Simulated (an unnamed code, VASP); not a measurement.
**CdH2O2: VASP beside the unnamed code**

File INCAR:

```
PREC     = Accurate       # precision mode
ENCUT    = 520            # plane-wave cutoff, eV
EDIFF    = 1E-6           # SCF threshold, eV
ISMEAR   = 0              # smearing method
SIGMA    = 0.05           # smearing width, eV
LREAL    = False          # projectors in reciprocal space
LASPH    = True           # aspherical terms in the spheres
NELM     = 60             # most SCF steps
ALGO     = Normal         # electronic algorithm
ISIF     = 2              # what is computed and relaxed
LWAVE    = False          # write WAVECAR
LCHARG   = False          # write CHGCAR
GGA      = PS             # functional
NBANDS   = 21             # bands
```

Contents of KPOINTS:

```
Automatic mesh
0
Gamma
  9 9 6
```

POSCAR

```
CdH2O2
1.0
    3.6209917437      0.0000000000      0.0000000000
   -1.8104958718      3.1358708369      0.0000000000
    0.0000000000      0.0000000000      4.5036899113
Cd H O
1 2 2
Direct
    0.0000000000      0.0000000000      0.0000000000
    0.6666666667      0.3333333333      0.5509607200
    0.3333333333      0.6666666667      0.4490392800
    0.6666666667      0.3333333333      0.7593720000
    0.3333333333      0.6666666667      0.2406280000
```

Input for the unnamed code:

```yaml
crystal:
  lattice:
    - [3.6209917437, 0.0, 0.0]
    - [-1.8104958718, 3.1358708369, 0.0]
    - [0.0, 0.0, 4.5036899113]
  atoms:
    - { symbol: Cd, position: [0.0, 0.0, 0.0] }
    - { symbol: H, position: [0.6666666667, 0.3333333333, 0.55096072] }
    - { symbol: H, position: [0.3333333333, 0.6666666667, 0.44903928] }
    - { symbol: O, position: [0.6666666667, 0.3333333333, 0.759372] }
    - { symbol: O, position: [0.3333333333, 0.6666666667, 0.240628] }
basis:
  ecutwfc: 420
kpoints:
  mp_grid: { grid: [9, 9, 6] }
hamiltonian:
  xc: pbesol
scf:
  occupations: { method: gaussian, width: 0.05 }
output:
  forces: true
  stress: true
  eigenvalues: true
```

Change from the starting cell: strain +0.030 along x and y, -0.030 along z, atoms carried along.

Alike in both runs: task single point; functional PBEsol; k mesh 9 × 9 × 6; occupations gaussian, width 0.05 eV; no spin polarisation.

|  | VASP | unnamed code |
| --- | --- | --- |
| version | VASP 6.6.1 | unnamed code |
| potentials or method | VASP PAW PBE potentials, release 64 (Cd, H, O) | scalar-relativistic, plane waves, PAW |
| plane-wave cutoff (eV) | 520 | 420 |
| valence electrons in the cell | 26 | 34 |

```tsv
	VASP	unnamed code	unnamed code less VASP
gap on the k mesh at the Fermi level (eV)	1.54	1.55	+0.010
least direct gap on the mesh (eV)	1.98	1.99	+0.008
pressure (GPa)	0.1	-0.7	-0.77
traceless stress, the component that is largest in VASP (GPa)	11.51	10.83	-0.686
rms of the force components (eV/Å)	1.231	1.140	-0.0904
```

VASP's potentials were made for PBE, not for PBEsol. Atom by atom the forces differ by 0.094 eV/Å (rms over components). With one functional, cell and mesh, what is left measures potentials, basis and numerics. VASP's potentials hold 26 valence electrons a cell and the unnamed code's 34, so a difference there can come from the potentials and not from the codes.
